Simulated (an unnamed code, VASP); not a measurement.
# Two plane-wave programs on SnO

Contents of INCAR:

```
PREC     = Accurate       # precision mode
ENCUT    = 1340           # plane-wave cutoff, eV
EDIFF    = 1E-6           # SCF threshold, eV
ISMEAR   = 0              # smearing method
SIGMA    = 0.02           # smearing width, eV
LREAL    = F              # projectors in reciprocal space
LASPH    = T              # aspherical terms in the spheres
NELM     = 120            # most SCF steps
ALGO     = Normal         # electronic algorithm
ISIF     = 2              # what is computed and relaxed
LWAVE    = F              # write WAVECAR
LCHARG   = T              # write CHGCAR
GGA      = PE             # functional
LELF     = T              # ELF
LVHAR    = T            
NBANDS   = 28             # bands
GGA_COMPAT= F
```

Contents of KPOINTS:

```
regular mesh
0
Gamma
  7 7 5
```

Contents of POSCAR:

```
SnO
1.0
    3.8136952200      0.0000000000      0.0000000000
    0.0000000000      3.8136952200      0.0000000000
    0.0000000000      0.0000000000      4.8869133000
Sn O
2 2
Direct
    0.5000000000      0.0000000000      0.7646261400
    0.0000000000      0.5000000000      0.2374201414
    0.0000000000      0.0000000000      0.0000000000
    0.5000000000      0.5000000000      0.0000000000
```

Input for the unnamed code:

```yaml
crystal:
  lattice:
    - [3.81369522, 0.0, 0.0]
    - [0.0, 3.81369522, 0.0]
    - [0.0, 0.0, 4.8869133]
  atoms:
    - { symbol: Sn, position: [0.5, 0.0, 0.76462614] }
    - { symbol: Sn, position: [0.0, 0.5, 0.2374201414] }
    - { symbol: O, position: [0.0, 0.0, 0.0] }
    - { symbol: O, position: [0.5, 0.5, 0.0] }
hamiltonian:
  xc: pbe
kpoints:
  mp_grid: { grid: [7, 7, 5] }
scf:
  occupations: { method: gaussian, width: 0.02 }
  convergence: { dr2_threshold: 1.0e-11 }
basis:
  ecutwfc: 600
output:
  forces: true
```

Alike in both runs: task single point; functional PBE; k mesh 7 × 7 × 5; occupations gaussian, width 0.02 eV; no spin polarisation.

|  | VASP | unnamed code |
| --- | --- | --- |
| version | VASP 6.6.1 | unnamed code |
| potentials or method | VASP PAW PBE potentials, release 64 (Sn_d, O_h) | scalar-relativistic, plane waves, PAW |
| plane-wave cutoff (eV) | 1340 | 600 |
| valence electrons in the cell | 40 | 40 |

VASP gave:

| Quantity | Value |
| --- | --- |
| rms of the force components (eV/Å) | 0.144 |

Task: Which values does the unnamed code return?

Result: rms of the force components (eV/Å): 0.111.

Atom by atom the forces differ by 0.034 eV/Å (rms over components).

Time and hardware:

- unnamed code: 5.2 s of wall time on 2 threads of an Arm Neoverse V1, started by `dft run input.yaml --threads 2 --pin off --max-ram 6144MiB --backend cpu --events-out ev --progress --plain --runs-dir out`.

Each time is that of a single run on a host shared with other jobs, which can slow it. A run may also have computed things that aren't shown. The unnamed code was a development build. These times show the scale of the cost.
